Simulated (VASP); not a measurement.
Input of a VASP 6.6.1 run:

Contents of INCAR:

```
SYSTEM = I
PREC = Accurate
ENCUT = 520
EDIFF = 1E-8
ISMEAR = -1
SIGMA = 0.03
LREAL = .FALSE.
LASPH = .TRUE.
NELM = 100
ALGO = Normal
ISIF = 2
LWAVE = .FALSE.
LCHARG = .FALSE.
GGA = PE
LEFG = .TRUE.
NBANDS = 10
```

The input KPOINTS:

```
regular mesh
0
G
  14 14 14
  0 0 0
```

The input POSCAR:

```
I
1.0
   -2.0353628550      2.0353628550      2.0353628550
    2.0353628550     -2.0353628550      2.0353628550
    2.0353628550      2.0353628550     -2.0353628550
I
1
Direct
    0.0000000000      0.0000000000      0.0000000000
```

Potentials or basis: VASP PAW PBE potentials, release 64 (I).

Command:

```console
$ cat potpaw_PBE.64/I/POTCAR > POTCAR
$ mpirun -np 1 vasp_std > vasp.out
```

What does it give for the band gap on the k mesh?

Zero (an odd number of electrons rules out a gap without spin polarisation).

Predict the pressure.

1.7 GPa.

Caveat: spin-orbit coupling is left out, which moves the levels of the heavy elements; an odd number of electrons without spin polarisation forces a metal; a magnetic or distorted state may lie lower.

Cost: the VASP run behind this took 13 s of wall time on one MPI rank of Intel Xeon 8481C. The host was shared with other jobs, which can slow a run.
